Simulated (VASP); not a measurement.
# GaAs (Pmm2) in VASP: notebook

GaAs is run at these levels: PBE; tasks: single point.

Program: VASP 6.6.1. These are calculated values, not measurements. Logs are shortened: lines on timing, memory, paths and dates and some standing lists are left out, and cuts for length are marked.

**1. The cell of the first run**

The typed cell holds 2 atoms: a = 2.699 Å, b = 5.231 Å, c = 2.744 Å, α = 90.00°, β = 90.00°, γ = 90.00°.

**2. Single point, PBE (strain -0.0400 x Voigt [0, 1, 0, 0, 0, 0])**

INCAR reads:

```
PREC = Accurate
ENCUT = 520
EDIFF = 1E-6
ISMEAR = 0
SIGMA = 0.15
LREAL = F
LASPH = T
NELM = 80
ALGO = Normal
ISIF = 2
LWAVE = F
LCHARG = F
GGA = PE
NBANDS = 16
```

KPOINTS reads:

```
regular mesh
0
Gamma
  22 12 22
```

POSCAR reads:

```
GaAs
1.0
    2.6990449059      0.0000000000      0.0000000000
    0.0000000000      5.2313758190      0.0000000000
    0.0000000000      0.0000000000      2.7443774879
Ga As
1 1
Direct
    0.0000000000      0.5000000000      0.8247705927
    0.0000000000      0.0000000000      0.8252294073
```

Potentials or basis: VASP PAW PBE potentials, release 64 (Ga_d, As).

Launch:

```bash
> cat potpaw_PBE.64/Ga_d/POTCAR potpaw_PBE.64/As/POTCAR > POTCAR
> mpirun -np 1 vasp_std > vasp.out
```

OUTCAR:

```text
PREC = Accurate
   ENCUT = 520
   EDIFF = 1E-6
   ISMEAR = 0
   LREAL = F
   LASPH = T
   NELM = 80
   ISIF = 2
   GGA = PE

 ion  position               nearest neighbor table
   1  0.000  0.500  0.825-   2 2.62   2 2.62
   2  0.000  0.000  0.825-   1 2.62   1 2.62

  LATTYP: Found a simple orthorhombic cell.
 ALAT       =     2.6990449059
 B/A-ratio  =     1.0167957865
 C/A-ratio  =     1.9382322271

  Lattice vectors:

 A1 = (  -2.6990449059,   0.0000000000,   0.0000000000)
 A2 = (   0.0000000000,   0.0000000000,   2.7443774879)
 A3 = (   0.0000000000,   5.2313758190,   0.0000000000)

Analysis of symmetry for initial positions (statically):
=====================================================================
 Subroutine PRICEL returns:
 Original cell was already a primitive cell.

 Routine SETGRP: Setting up the symmetry group for a
 simple orthorhombic supercell.

 Subroutine GETGRP returns: Found  4 space group operations
 (whereof  4 operations were pure point group operations)
 out of a pool of  8 trial point group operations.

The static configuration has the point symmetry C_2v.

Analysis of symmetry for dynamics (positions and initial velocities):
=====================================================================
 Subroutine PRICEL returns:
 Original cell was already a primitive cell.

 Routine SETGRP: Setting up the symmetry group for a
 simple orthorhombic supercell.

 Subroutine GETGRP returns: Found  4 space group operations
 (whereof  4 operations were pure point group operations)
 out of a pool of  8 trial point group operations.

The dynamic configuration has the point symmetry C_2v.

 Subroutine INISYM returns: Found  4 space group operations
 (whereof  4 operations are pure point group operations),
 and found     1 'primitive' translations

----------------------------------------------------------------------------------------

                                     Primitive cell

  volume of cell :      38.7498

  direct lattice vectors                    reciprocal lattice vectors
     2.699044906  0.000000000  0.000000000     0.370501431  0.000000000  0.000000000
     0.000000000  5.231375819  0.000000000     0.000000000  0.191154303  0.000000000
     0.000000000  0.000000000  2.744377488     0.000000000  0.000000000  0.364381359

  length of vectors
     2.699044906  5.231375819  2.744377488     0.370501431  0.191154303  0.364381359

  position of ions in fractional coordinates (direct lattice)
     0.000000000  0.500000000  0.824770593
     0.000000000  0.000000000  0.825229407

  ion indices of the primitive-cell ions
   primitive index   ion index
                 1           1
                 2           2

----------------------------------------------------------------------------------------

 KPOINTS: regular mesh

Automatic generation of k-mesh.
 Grid dimensions read from file:
 generate k-points for:   22   12   22

 Generating k-lattice:

  Cartesian coordinates                     Fractional coordinates (reciprocal lattice)
     0.016840974  0.000000000  0.000000000     0.045454545  0.000000000  0.000000000
     0.000000000  0.015929525  0.000000000     0.000000000  0.083333333  0.000000000
     0.000000000  0.000000000  0.016562789     0.000000000  0.000000000  0.045454545

  Length of vectors
     0.016840974  0.015929525  0.016562789

  Shift w.r.t. Gamma in fractional coordinates (k-lattice)
     0.000000000  0.000000000  0.000000000

 Subroutine IBZKPT returns following result:
 ===========================================

 Found   1008 irreducible k-points:

 Following reciprocal coordinates:
            Coordinates               Weight
  0.000000  0.000000  0.000000      1.000000
  0.045455  0.000000  0.000000      2.000000
  0.090909  0.000000  0.000000      2.000000
  0.136364  0.000000  0.000000      2.000000
  0.181818  0.000000  0.000000      2.000000
  0.227273  0.000000  0.000000      2.000000
[... 16 lines left out ...]
  0.454545  0.083333  0.000000      4.000000
  0.500000  0.083333  0.000000      2.000000
 [... further k-points ...]
   k-points           NKPTS =   1008   k-points in BZ     NKDIM =   1008   number of bands    NBANDS=     16
   number of dos      NEDOS =    301   number of ions     NIONS =      2
   total plane-waves  NPLWV =  16000
   dimension x,y,z NGX =    20 NGY =   40 NGZ =   20
   dimension x,y,z NGXF=    40 NGYF=   80 NGZF=   40
   ions per type =               1   1
   NGX,Y,Z   is equivalent  to a cutoff of  12.32, 12.71, 12.12 a.u.
   NGXF,Y,Z  is equivalent  to a cutoff of  24.64, 25.42, 24.23 a.u.
 SYSTEM =  unknown system
   PREC   = accura    normal or accurate (medium, high low for compatibility)
   ISTART =      0    job   : 0-new  1-cont  2-samecut
   ICHARG =      2    charge: 1-file 2-atom 10-const
   ISPIN  =      1    spin polarized calculation?
   LNONCOLLINEAR =      F non collinear calculations
   LSORBIT =      F    spin-orbit coupling
   LASPH  =      T    aspherical Exc in radial PAW
   ENCUT  =  520.0 eV  38.22 Ry    6.18 a.u.   5.02  9.73  5.10*2*pi/ulx,y,z
   NELM   =     80;   NELMIN=  2; NELMDL= -5     # of ELM steps
   EDIFF  = 0.1E-05   stopping-criterion for ELM
   LREAL  =      F    real-space projection
   EDIFFG = 0.1E-04   stopping-criterion for IOM
   NSW    =      0    number of steps for IOM
   IBRION =     -1    ionic relax: 0-MD 1-quasi-New 2-CG
   NFREE  =      0    steps in history (QN), initial steepest desc. (CG)
   ISIF   =      2    stress and relaxation
   ISYM   =      2    0-nonsym 1-usesym 2-fastsym
   POTIM  = 0.5000    time-step for ionic-motion
   TEBEG  =    0.0;   TEEND  =   0.0 temperature during run
   PSTRESS=    0.0 pullay stress
   NELECT =      18.0000    total number of electrons
   NUPDOWN=      -1.0000    fix difference up-down
   EMIN   =  10.00;   EMAX   =-10.00  energy-range for DOS
   EFERMI =   0.00;   METHOD = LEGACY
   ISMEAR =     0;   SIGMA  =   0.15  broadening in eV -4-tet -1-fermi 0-gaus
   EFERMI_NEDOS =   21; number of points for ismear=-14 and -15
   IALGO  =     38    algorithm
   IMIX   =      4    mixing-type and parameters
     AMIX     =   0.40;   BMIX     =  1.00
     AMIX_MAG =   1.60;   BMIX_MAG =  1.00
  volume/ion in A,a.u.               =      19.37       130.75
  Fermi-wavevector in a.u.,A,eV,Ry     =   1.267873  2.395932 21.871387  1.607502
  Thomas-Fermi vector in A             =   2.400998
   LORBIT       =      0    0 simple, 1 ext, 2 COOP (PROOUT), +10 PAW based schemes
   GGA     = PE    functional components
   LHFCALC =     F    Hartree Fock is set to
   AEXX    =    0.0000 exact exchange contribution
   IVDW    =     0    specifies the selected vdW correction
   LEPSILON=     F    determine dielectric tensor
   LRPA    =     F    only Hartree local field effects (RPA)
 non-spin polarized calculation
 Gauss-broadening in eV      SIGMA  =   0.15
  energy-cutoff  :      520.00
  volume of cell :       38.75
 maximum number of plane-waves:      1062
   NGX = 11   NGY = 19   NGZ = 11

 number of electron      18.0000000 magnetization

 Free energy of the ion-electron system (eV)
  ---------------------------------------------------
  ext. energy  EPLUGINS =         0.00000000
  ---------------------------------------------------
  free energy    TOTEN  =        -7.41269996 eV

  energy without entropy =       -7.40477179  energy(sigma->0) =       -7.40873587

 E-fermi :   5.5710     XC(G=0): -10.6604

 val. band max:        5.5637352787   @ k =   0.1818   0.1667   0.4091
 cond. band min:       5.5742531632   @ k =   0.5000   0.0833   0.3182
 fundamental gap:      0.0105178845
 Fermi energy:         5.5710353053

 k-point     1 :       0.0000    0.0000    0.0000
  band No.  band energies     occupation
      1      -9.5757      2.00000
      2      -9.5413      2.00000
      3      -9.1536      2.00000
      4      -9.1386      2.00000
      5      -9.0769      2.00000
      6      -8.2721      2.00000
[... 8 lines left out ...]
     15      16.8431      0.00000
     16      18.3083      0.00000

 k-point     2 :       0.0455    0.0000    0.0000
  band No.  band energies     occupation
      1      -9.5689      2.00000
      2      -9.5365      2.00000
      3      -9.1533      2.00000
      4      -9.1430      2.00000
      5      -9.0799      2.00000
      6      -8.2351      2.00000
[... 8 lines left out ...]
     15      16.5074      0.00000
     16      18.4130      0.00000

 k-point     3 :       0.0909    0.0000    0.0000
  band No.  band energies     occupation
      1      -9.5514      2.00000
      2      -9.5206      2.00000
      3      -9.1558      2.00000
      4      -9.1522      2.00000
      5      -9.0887      2.00000
      6      -8.1237      2.00000
[... 8 lines left out ...]
     15      17.1924      0.00000
     16      18.3361      0.00000

 k-point     4 :       0.1364    0.0000    0.0000
  band No.  band energies     occupation
      1      -9.5313      2.00000
      2      -9.4897      2.00000
      3      -9.1759      2.00000
      4      -9.1506      2.00000
      5      -9.1025      2.00000
      6      -7.9369      2.00000
[... 8 lines left out ...]
     15      16.8622      0.00000
     16      17.8756      0.00000

 k-point     5 :       0.1818    0.0000    0.0000
  band No.  band energies     occupation
      1      -9.5135      2.00000
      2      -9.4447      2.00000
      3      -9.2013      2.00000
      4      -9.1484      2.00000
      5      -9.1202      2.00000
      6      -7.6749      2.00000
[... 8 lines left out ...]
     15      16.8733      0.00000
     16      18.2978      0.00000

 k-point     6 :       0.2273    0.0000    0.0000
  band No.  band energies     occupation
      1      -9.4976      2.00000
      2      -9.3915      2.00000
      3      -9.2300      2.00000
      4      -9.1460      2.00000
      5      -9.1403      2.00000
      6      -7.3398      2.00000
[... 8 lines left out ...]
     15      17.2419      0.00000
     16      18.6774      0.00000

 k-point     7 :       0.2727    0.0000    0.0000
  band No.  band energies     occupation
      1      -9.4837      2.00000
      2      -9.3358      2.00000
      3      -9.2594      2.00000
      4      -9.1612      2.00000
      5      -9.1434      2.00000
      6      -6.9376      2.00000
[... 8 lines left out ...]
     15      17.6721      0.00000
     16      19.0845      0.00000

 k-point     8 :       0.3182    0.0000    0.0000
  band No.  band energies     occupation
      1      -9.4719      2.00000
      2      -9.2872      2.00000
      3      -9.2826      2.00000
      4      -9.1811      2.00000
      5      -9.1410      2.00000
      6      -6.4793      2.00000
[... 8 lines left out ...]
     15      18.1465      0.00000
     16      19.5306      0.00000

 k-point     9 :       0.3636    0.0000    0.0000
  band No.  band energies     occupation
      1      -9.4625      2.00000
      2      -9.3113      2.00000
      3      -9.2363      2.00000
      4      -9.1985      2.00000
      5      -9.1389      2.00000
      6      -5.9871      2.00000
[... 8 lines left out ...]
     15      18.6372      0.00000
     16      19.9986      0.00000
[... 172 lines left out ...]
 k-point    19 :       0.2727    0.0833    0.0000
  band No.  band energies     occupation
      1      -9.4825      2.00000
      2      -9.3330      2.00000
      3      -9.2597      2.00000
      4      -9.1612      2.00000
      5      -9.1435      2.00000
      6      -6.9266      2.00000
[... 8 lines left out ...]
     15      17.5744      0.00000
     16      19.6530      0.00000

 k-point    20 :       0.3182    0.0833    0.0000
  band No.  band energies     occupation
      1      -9.4709      2.00000
      2      -9.2891      2.00000
      3      -9.2785      2.00000
      4      -9.1811      2.00000
      5      -9.1410      2.00000
      6      -6.4689      2.00000
[... 8 lines left out ...]
     15      18.0490      0.00000
     16      20.0374      0.00000

 k-point    21 :       0.3636    0.0833    0.0000
  band No.  band energies     occupation
      1      -9.4617      2.00000
      2      -9.3119      2.00000
      3      -9.2336      2.00000
      4      -9.1985      2.00000
      5      -9.1389      2.00000
      6      -5.9775      2.00000
[... 8 lines left out ...]
     15      18.5405      0.00000
     16      20.3803      0.00000

 k-point    22 :       0.4091    0.0833    0.0000
  band No.  band energies     occupation
      1      -9.4549      2.00000
      2      -9.3303      2.00000
      3      -9.2120      2.00000
      4      -9.1980      2.00000
      5      -9.1372      2.00000
      6      -5.4965      2.00000
[... 8 lines left out ...]
     15      19.0032      0.00000
     16      20.5641      0.00000

 k-point    23 :       0.4545    0.0833    0.0000
  band No.  band energies     occupation
      1      -9.4508      2.00000
      2      -9.3420      2.00000
      3      -9.2206      2.00000
      4      -9.1755      2.00000
      5      -9.1362      2.00000
      6      -5.1121      2.00000
[... 8 lines left out ...]
     15      19.3639      0.00000
     16      20.5052      0.00000

 k-point    24 :       0.5000    0.0833    0.0000
  band No.  band energies     occupation
      1      -9.4494      2.00000
      2      -9.3459      2.00000
      3      -9.2235      2.00000
      4      -9.1678      2.00000
      5      -9.1358      2.00000
      6      -4.9573      2.00000
[... 8 lines left out ...]
     15      19.5112      0.00000
     16      20.4115      0.00000

 [... further k-points ...]
[... 5 lines left out ...]
  --------------------------------------------------------------------------------------
  -------------------------------------------------------------------------------------
  Total        0.5579101      1.8579043     -0.2046128      0.0000000      0.0000000      0.0000000
  in kB       23.0677355     76.8181836     -8.4600599      0.0000000      0.0000000      0.0000000
  external PRESSURE =      30.4752864 kB  Pullay stress =       0.0000000 kB

 VOLUME and BASIS-vectors are now :
 -----------------------------------------------------------------------------
  energy-cutoff  :      520.00
  volume of cell :       38.75
      direct lattice vectors                 reciprocal lattice vectors
     2.699044906  0.000000000  0.000000000     0.370501431  0.000000000  0.000000000
     0.000000000  5.231375819  0.000000000     0.000000000  0.191154303  0.000000000
     0.000000000  0.000000000  2.744377488     0.000000000  0.000000000  0.364381359

 POSITION                                       TOTAL-FORCE (eV/Angst)
 -----------------------------------------------------------------------------------
      0.00000      2.61569      2.26348         0.000000      0.000000     -0.000031
      0.00000      0.00000      2.26474         0.000000      0.000000      0.000031
 -----------------------------------------------------------------------------------
    total drift:                               -0.000000      0.000000      0.000012

  FREE ENERGIE OF THE ION-ELECTRON SYSTEM (eV)
  ---------------------------------------------------
  free  energy   TOTEN  =        -7.4126999577 eV

  energy  without entropy=       -7.4047717867  energy(sigma->0) =       -7.40873587
```

It took 4.8 min on 1 thread of Intel Xeon Platinum 8259CL at 2.50GHz (Skylake/Cascade Lake), shared host; peak memory 0.69 GiB.

Results:

```yaml
Free_energy: -7.4127 eV
Pressure: 3.0 GPa
Band_gap_on_the_k_mesh: zero (band 9 reaches 10.16 eV, above the bottom of band 10 at 3.81 eV)
```

Levels at points of the mesh, in eV from the Fermi level:
```
           k point  band 6  band 7  band 8  band 9  band 10  band 11  band 12  band 13
(0.00, 0.00, 0.00)  -13.84   -7.69   -5.80    4.52     5.09     7.77     9.11    10.16
(0.50, 0.00, 0.00)  -10.53   -6.21   -3.25   -2.90    -1.65     3.43     6.87    10.84
(0.00, 0.50, 0.00)  -13.67   -9.82   -0.47    0.76     4.75     5.31     9.39     9.46
(0.50, 0.50, 0.00)  -10.44   -5.74   -5.74   -3.07     2.77     4.29     7.04     7.87
(0.00, 0.00, 0.50)  -10.79   -6.18   -3.54   -3.10    -1.65     3.36     7.24    10.64
(0.50, 0.00, 0.50)   -7.34   -3.64   -3.39   -0.42     1.38     1.49     1.60     3.04
(0.00, 0.50, 0.50)  -10.70   -6.00   -5.70   -3.11     2.55     4.06     7.41     7.85
(0.50, 0.50, 0.50)   -7.30   -3.30   -3.04   -2.07     0.18     0.38     3.69     5.23
```

Caveat: the cell differs from its parent crystal (strain -0.0400 x Voigt [0, 1, 0, 0, 0, 0]).

(Continued in part 2 of 2.)
